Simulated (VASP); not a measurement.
# SbAu3S3 (Pm-3m) in VASP: a series of runs

The runs below take SbAu3S3 through relaxation of cell and atoms, single point, with PBE.

Everything below comes from runs of VASP 6.6.1. Logs are shortened: lines on timing, memory, paths and dates and some standing lists are left out, and cuts for length are marked.

## (1) The cell of the first run

The structure is cubic, space group Pm-3m (No. 221). The conventional cell has a = 5.470 Å, b = 5.470 Å, c = 5.470 Å, α = 90.00°, β = 90.00°, γ = 90.00°. Sb (site symmetry m-3m) has 6 Au at 2.73 Å within 3.6 Å. Within 3.6 Å of S (site symmetry 4/mmm) lie 4 Au at 2.73 Å. Within 3.6 Å of Au (site symmetry 4/mmm) lie 2 Sb at 2.73 Å and 4 S at 2.73 Å.

The cell was generated, and may not be a known phase.

## (2) Relaxation of cell and atoms, PBE

The input, INCAR:

```
  PREC = Accurate
  ENCUT = 500
  EDIFF = 1E-7
  ISMEAR = 0
  SIGMA = 0.15
  LREAL = F
  LASPH = T
  NELM = 120
  ALGO = Normal
  ISIF = 3
  LWAVE = F
  LCHARG = F
  GGA = PE
  IBRION = 2
  NSW = 36
  EDIFFG = -0.08
  GGA_COMPAT = F
  NELMIN = 4
```

The input, KPOINTS:

```
regular mesh
0
Gamma
  2 2 2
```

The input, POSCAR:

```
SbAu3S3
1.0
    5.4699797200      0.0000000000      0.0000000000
    0.0000000000      5.4699797200      0.0000000000
    0.0000000000      0.0000000000      5.4699797200
Sb S Au
1 3 3
Direct
    0.5000000000      0.5000000000      0.5000000000
    0.5000000000      0.0000000000      0.0000000000
    0.0000000000      0.5000000000      0.0000000000
    0.0000000000      0.0000000000      0.5000000000
    0.5000000000      0.5000000000      0.0000000000
    0.0000000000      0.5000000000      0.5000000000
    0.5000000000      0.0000000000      0.5000000000
```

Potentials or basis: VASP PAW PBE potentials, release 64 (Sb, S, Au).

Started as:

```console
$ cat potpaw_PBE.64/Sb/POTCAR potpaw_PBE.64/S/POTCAR potpaw_PBE.64/Au/POTCAR > POTCAR
$ mpirun -np 1 vasp_std > vasp.out
```

OUTCAR:

```text
PREC = Accurate
   ENCUT = 500
   EDIFF = 1E-7
   ISMEAR = 0
   LREAL = F
   LASPH = T
   NELM = 120
   ISIF = 3
   GGA = PE
   IBRION = 2
   NSW = 36
   EDIFFG = -0.08
   NELMIN = 4

 ion  position               nearest neighbor table
   1  0.500  0.500  0.500-   5 2.73   6 2.73   7 2.73   5 2.73   7 2.73   6 2.73
   2  0.500  0.000  0.000-   5 2.73   7 2.73   7 2.73   5 2.73
   3  0.000  0.500  0.000-   5 2.73   6 2.73   6 2.73   5 2.73
   4  0.000  0.000  0.500-   6 2.73   7 2.73   6 2.73   7 2.73
   5  0.500  0.500  0.000-   1 2.73   2 2.73   3 2.73   1 2.73   2 2.73   3 2.73
   6  0.000  0.500  0.500-   1 2.73   3 2.73   4 2.73   3 2.73   4 2.73   1 2.73
   7  0.500  0.000  0.500-   1 2.73   2 2.73   4 2.73   2 2.73   1 2.73   4 2.73

  LATTYP: Found a simple cubic cell.
 ALAT       =     5.4699797200

  Lattice vectors:

 A1 = (   5.4699797200,   0.0000000000,   0.0000000000)
 A2 = (   0.0000000000,   5.4699797200,   0.0000000000)
 A3 = (   0.0000000000,   0.0000000000,   5.4699797200)

Analysis of symmetry for initial positions (statically):
=====================================================================
 Subroutine PRICEL returns:
 Original cell was already a primitive cell.

 Routine SETGRP: Setting up the symmetry group for a
 simple cubic supercell.

 Subroutine GETGRP returns: Found 48 space group operations
 (whereof 48 operations were pure point group operations)
 out of a pool of 48 trial point group operations.

The static configuration has the point symmetry O_h .

Analysis of symmetry for dynamics (positions and initial velocities):
=====================================================================
 Subroutine PRICEL returns:
 Original cell was already a primitive cell.

 Routine SETGRP: Setting up the symmetry group for a
 simple cubic supercell.

 Subroutine GETGRP returns: Found 48 space group operations
 (whereof 48 operations were pure point group operations)
 out of a pool of 48 trial point group operations.

The dynamic configuration has the point symmetry O_h .

 Subroutine INISYM returns: Found 48 space group operations
 (whereof 48 operations are pure point group operations),
 and found     1 'primitive' translations

----------------------------------------------------------------------------------------

                                     Primitive cell

  volume of cell :     163.6655

  direct lattice vectors                    reciprocal lattice vectors
     5.469979720  0.000000000  0.000000000     0.182816034  0.000000000  0.000000000
     0.000000000  5.469979720  0.000000000     0.000000000  0.182816034  0.000000000
     0.000000000  0.000000000  5.469979720     0.000000000  0.000000000  0.182816034

  length of vectors
     5.469979720  5.469979720  5.469979720     0.182816034  0.182816034  0.182816034

  position of ions in fractional coordinates (direct lattice)
     0.500000000  0.500000000  0.500000000
     0.500000000  0.000000000  0.000000000
     0.000000000  0.500000000  0.000000000
     0.000000000  0.000000000  0.500000000
     0.500000000  0.500000000  0.000000000
     0.000000000  0.500000000  0.500000000
     0.500000000  0.000000000  0.500000000

  ion indices of the primitive-cell ions
   primitive index   ion index
                 1           1
                 2           2
                 3           3
                 4           4
                 5           5
                 6           6
                 7           7

----------------------------------------------------------------------------------------

 KPOINTS: regular mesh

Automatic generation of k-mesh.
 Grid dimensions read from file:
 generate k-points for:    2    2    2

 Generating k-lattice:

  Cartesian coordinates                     Fractional coordinates (reciprocal lattice)
     0.091408017  0.000000000  0.000000000     0.500000000  0.000000000  0.000000000
     0.000000000  0.091408017  0.000000000     0.000000000  0.500000000  0.000000000
     0.000000000  0.000000000  0.091408017     0.000000000  0.000000000  0.500000000

  Length of vectors
     0.091408017  0.091408017  0.091408017

  Shift w.r.t. Gamma in fractional coordinates (k-lattice)
     0.000000000  0.000000000  0.000000000

 Subroutine IBZKPT returns following result:
 ===========================================

 Found      4 irreducible k-points:

 Following reciprocal coordinates:
            Coordinates               Weight
  0.000000  0.000000  0.000000      1.000000
  0.500000  0.000000  0.000000      3.000000
  0.500000  0.500000  0.000000      3.000000
  0.500000  0.500000  0.500000      1.000000
   k-points           NKPTS =      4   k-points in BZ     NKDIM =      4   number of bands    NBANDS=     33
   number of dos      NEDOS =    301   number of ions     NIONS =      7
   total plane-waves  NPLWV =  64000
   dimension x,y,z NGX =    40 NGY =   40 NGZ =   40
   dimension x,y,z NGXF=    80 NGYF=   80 NGZF=   80
   ions per type =               1   3   3
   NGX,Y,Z   is equivalent  to a cutoff of  12.16, 12.16, 12.16 a.u.
   NGXF,Y,Z  is equivalent  to a cutoff of  24.31, 24.31, 24.31 a.u.
 SYSTEM =  unknown system
   PREC   = accura    normal or accurate (medium, high low for compatibility)
   ISTART =      0    job   : 0-new  1-cont  2-samecut
   ICHARG =      2    charge: 1-file 2-atom 10-const
   ISPIN  =      1    spin polarized calculation?
   LNONCOLLINEAR =      F non collinear calculations
   LSORBIT =      F    spin-orbit coupling
   LASPH  =      T    aspherical Exc in radial PAW
   ENCUT  =  500.0 eV  36.75 Ry    6.06 a.u.   9.97  9.97  9.97*2*pi/ulx,y,z
   NELM   =    120;   NELMIN=  4; NELMDL= -5     # of ELM steps
   EDIFF  = 0.1E-06   stopping-criterion for ELM
   LREAL  =      F    real-space projection
   EDIFFG = -.8E-01   stopping-criterion for IOM
   NSW    =     36    number of steps for IOM
   IBRION =      2    ionic relax: 0-MD 1-quasi-New 2-CG
   NFREE  =      1    steps in history (QN), initial steepest desc. (CG)
   ISIF   =      3    stress and relaxation
   ISYM   =      2    0-nonsym 1-usesym 2-fastsym
   POTIM  = 0.5000    time-step for ionic-motion
   TEBEG  =    0.0;   TEEND  =   0.0 temperature during run
   PSTRESS=    0.0 pullay stress
   NELECT =      56.0000    total number of electrons
   NUPDOWN=      -1.0000    fix difference up-down
   EMIN   =  10.00;   EMAX   =-10.00  energy-range for DOS
   EFERMI =   0.00;   METHOD = LEGACY
   ISMEAR =     0;   SIGMA  =   0.15  broadening in eV -4-tet -1-fermi 0-gaus
   EFERMI_NEDOS =   21; number of points for ismear=-14 and -15
   IALGO  =     38    algorithm
   IMIX   =      4    mixing-type and parameters
     AMIX     =   0.40;   BMIX     =  1.00
     AMIX_MAG =   1.60;   BMIX_MAG =  1.00
  volume/ion in A,a.u.               =      23.38       157.78
  Fermi-wavevector in a.u.,A,eV,Ry     =   1.145034  2.163801 17.838644  1.311103
  Thomas-Fermi vector in A             =   2.281724
   LORBIT       =      0    0 simple, 1 ext, 2 COOP (PROOUT), +10 PAW based schemes
   GGA     = PE    functional components
   LHFCALC =     F    Hartree Fock is set to
   AEXX    =    0.0000 exact exchange contribution
   IVDW    =     0    specifies the selected vdW correction
   LEPSILON=     F    determine dielectric tensor
   LRPA    =     F    only Hartree local field effects (RPA)
 conjugate gradient relaxation of ions
 non-spin polarized calculation
 Gauss-broadening in eV      SIGMA  =   0.15
  energy-cutoff  :      500.00
  volume of cell :      163.67
 maximum number of plane-waves:      4224
 NGX is ok and might be reduce to    40
   NGX = 19   NGY = 19   NGZ = 19

--------------------------------------- Ionic step        1  -------------------------------------------

 number of electron      55.9999976 magnetization

 Free energy of the ion-electron system (eV)
  ---------------------------------------------------
  ext. energy  EPLUGINS =         0.00000000
  ---------------------------------------------------
  free energy    TOTEN  =       -24.11094140 eV

  energy without entropy =      -23.94444560  energy(sigma->0) =      -24.02769350

 E-fermi :   4.2885     XC(G=0):  -9.9527

 val. band max:        4.2442744292   @ k =   0.5000   0.5000   0.0000
 cond. band min:       4.3109672819   @ k =   0.5000   0.0000   0.0000
 fundamental gap:      0.0666928527
 Fermi energy:         4.2885284972

 k-point     1 :       0.0000    0.0000    0.0000
  band No.  band energies     occupation
      1      -8.0951      2.00000
      2      -7.2831      2.00000
      3      -7.2831      2.00000
      4      -5.5677      2.00000
      5       0.4072      2.00000
      6       0.4072      2.00000
[... 196 lines left out ...]
 POSITION                                       TOTAL-FORCE (eV/Angst)
 -----------------------------------------------------------------------------------
      2.64949      2.64949      2.64949        -0.000000     -0.000000      0.000000
      2.64949     -0.00000      0.00000        -0.000000     -0.000000      0.000000
     -0.00000      2.64949      0.00000        -0.000000     -0.000000      0.000000
     -0.00000     -0.00000      2.64949         0.000000     -0.000000      0.000000
      2.64949      2.64949      0.00000         0.000000     -0.000000      0.000000
     -0.00000      2.64949      2.64949        -0.000000      0.000000      0.000000
      2.64949     -0.00000      2.64949         0.000000      0.000000      0.000000
 -----------------------------------------------------------------------------------
    total drift:                               -0.000000      0.000000     -0.000000

  FREE ENERGIE OF THE ION-ELECTRON SYSTEM (eV)
  ---------------------------------------------------
  free  energy   TOTEN  =       -24.2273837512 eV

  energy  without entropy=      -24.0503402654  energy(sigma->0) =      -24.13886201

--------------------------------------- Ionic step        3  -------------------------------------------

 number of electron      56.0000006 magnetization

 Free energy of the ion-electron system (eV)
  ---------------------------------------------------
  ext. energy  EPLUGINS =         0.00000000
  ---------------------------------------------------
  free energy    TOTEN  =       -24.25812926 eV

  energy without entropy =      -24.07684140  energy(sigma->0) =      -24.16748533

 E-fermi :   5.0647     XC(G=0): -10.2720

 val. band max:        5.0021592134   @ k =   0.5000   0.5000   0.0000
 cond. band min:       5.0711077723   @ k =   0.5000   0.0000   0.0000
 fundamental gap:      0.0689485589
 Fermi energy:         5.0647443260

 k-point     1 :       0.0000    0.0000    0.0000
  band No.  band energies     occupation
      1      -7.6865      2.00000
      2      -6.7235      2.00000
      3      -6.7235      2.00000
      4      -5.1377      2.00000
      5       0.8215      2.00000
      6       0.8215      2.00000
[... 155 lines left out ...]
 POSITION                                       TOTAL-FORCE (eV/Angst)
 -----------------------------------------------------------------------------------
      2.67613      2.67613      2.67613        -0.000000     -0.000000      0.000000
      2.67613     -0.00000      0.00000        -0.000000     -0.000000      0.000000
     -0.00000      2.67613      0.00000        -0.000000     -0.000000      0.000000
     -0.00000     -0.00000      2.67613         0.000000     -0.000000      0.000000
      2.67613      2.67613      0.00000         0.000000     -0.000000      0.000000
     -0.00000      2.67613      2.67613        -0.000000      0.000000      0.000000
      2.67613     -0.00000      2.67613         0.000000      0.000000      0.000000
 -----------------------------------------------------------------------------------
    total drift:                               -0.000000      0.000000     -0.000000

  FREE ENERGIE OF THE ION-ELECTRON SYSTEM (eV)
  ---------------------------------------------------
  free  energy   TOTEN  =       -24.2581292606 eV

  energy  without entropy=      -24.0768413986  energy(sigma->0) =      -24.16748533

 reached required accuracy - stopping structural energy minimisation
```

Wall time 88 s (1 thread of Intel Xeon 8481C, shared host); peak memory 0.26 GiB.

Results:

| Item | Value |
| --- | --- |
| Free energy | -24.2581 eV |
| Relaxed volume | 21.90 Å³/atom |
| Relaxed cell | a = 5.352 Å, b = 5.352 Å, c = 5.352 Å, α = 90.00°, β = 90.00°, γ = 90.00° |
| Space group after relaxing (to 0.1 Å) | Pm-3m (No. 221) |
| Energy gained by relaxing | 21.0 meV/atom |
| Ionic steps | 3 |
| Pressure after relaxing | 0.0 GPa |
| Band gap on the k mesh | zero (bands 28 and 29 overlap by 1.98 eV) |

Step by step:
```tsv
step	energy change (eV)	largest force (eV/Å)	pressure (GPa)	volume (Å³)
1	0.0000	0.0000	-4.44	163.67
2	-0.1164	0.0000	2.21	148.79
3	-0.1472	0.0000	0.01	153.33
```

Final structure:
```cif
data_structure
_symmetry_space_group_name_H-M 'P 1'
_symmetry_Int_Tables_number 1
_cell_length_a 5.3523
_cell_length_b 5.3523
_cell_length_c 5.3523
_cell_angle_alpha 90.000
_cell_angle_beta 90.000
_cell_angle_gamma 90.000
_cell_volume 153.33
loop_
_atom_site_label
_atom_site_type_symbol
_atom_site_fract_x
_atom_site_fract_y
_atom_site_fract_z
_atom_site_occupancy
Sb1 Sb 0.50000 0.50000 0.50000 1
S1 S 0.50000 0.00000 0.00000 1
S2 S 0.00000 0.50000 0.00000 1
S3 S 0.00000 0.00000 0.50000 1
Au1 Au 0.50000 0.50000 0.00000 1
Au2 Au 0.00000 0.50000 0.50000 1
Au3 Au 0.50000 0.00000 0.50000 1
```

Caveat: the k points lie up to 0.59 Å⁻¹ apart in the final cell, too coarse for converged energies and pressures of a metal; the highest band is partly filled, so the run has too few bands; spin-orbit coupling is left out, which moves the levels of the heavy elements.

## (3) Single point, PBE

This run uses another cell than the first one, of 20.75 Å³/atom.

The input, INCAR:

```
SYSTEM = SbAu3S3
PREC     = Accurate       ! precision mode
ENCUT    = 500            ! plane-wave cutoff, eV
EDIFF    = 1E-6           ! SCF threshold, eV
ISMEAR   = 0              ! smearing method
SIGMA    = 0.15           ! smearing width, eV
LREAL    = .False.        ! projectors in reciprocal space
LASPH    = .True.         ! aspherical terms in the spheres
NELM     = 120            ! most SCF steps
ALGO     = Normal         ! electronic algorithm
ISIF     = 2              ! what is computed and relaxed
LWAVE    = .False.        ! write WAVECAR
LCHARG   = .True.         ! write CHGCAR
GGA      = PE             ! functional
LELF     = .True.         ! ELF
LVHAR    = .True.       
NBANDS   = 37             ! bands
GGA_COMPAT= .False.
```

The input, KPOINTS:

```
regular mesh
0
Gamma
  2 2 2
  0 0 0
```

The input, POSCAR:

```
SbAu3S3
1.0
    5.2569505493      0.0000000000      0.0000000000
    0.0000000000      5.2569505493      0.0000000000
    0.0000000000      0.0000000000      5.2569505493
Sb S Au
1 3 3
Direct
    0.0000000000      0.0000000000      0.0000000000
    0.5000000000      0.0000000000      0.0000000000
    0.0000000000      0.5000000000      0.0000000000
    0.0000000000      0.0000000000      0.5000000000
    0.5000000000      0.0000000000      0.5000000000
    0.5000000000      0.5000000000      0.0000000000
    0.0000000000      0.5000000000      0.5000000000
```

Potentials or basis: VASP PAW PBE potentials, release 64 (Sb, S, Au).

Started as:

```console
$ cat potpaw_PBE.64/Sb/POTCAR potpaw_PBE.64/S/POTCAR potpaw_PBE.64/Au/POTCAR > POTCAR
$ mpirun -np 1 vasp_std > vasp.out
```

Wall time 25 s (1 thread of Intel Xeon 8481C, shared host); peak memory 0.25 GiB.

Results (log left out):

```
Free energy            : -24.9539 eV
Pressure               : -0.1 GPa
Band gap on the k mesh : zero (bands 28 and 29 overlap by 1.20 eV)
```

Levels at points of the mesh, in eV from the Fermi level:
```tsv
k point	band 25	band 26	band 27	band 28	band 29	band 30	band 31	band 32
(0.00, 0.00, 0.00)	-2.99	-2.99	-2.90	-2.90	-1.11	0.11	0.11	5.41
(0.50, 0.00, 0.00)	-2.35	-2.35	-1.88	-1.87	-0.64	0.34	3.22	3.85
(0.50, 0.50, 0.00)	-2.05	-2.05	0.07	0.09	0.09	0.82	2.53	3.36
(0.50, 0.50, 0.50)	-0.36	-0.36	-0.36	-0.07	1.03	1.03	1.03	1.73
```

Caveat: the k points lie up to 0.60 Å⁻¹ apart, too coarse for converged energies and pressures of a metal; spin-orbit coupling is left out, which moves the levels of the heavy elements.

The gap in the log of VASP goes by the Fermi energy; the results here count the filled bands.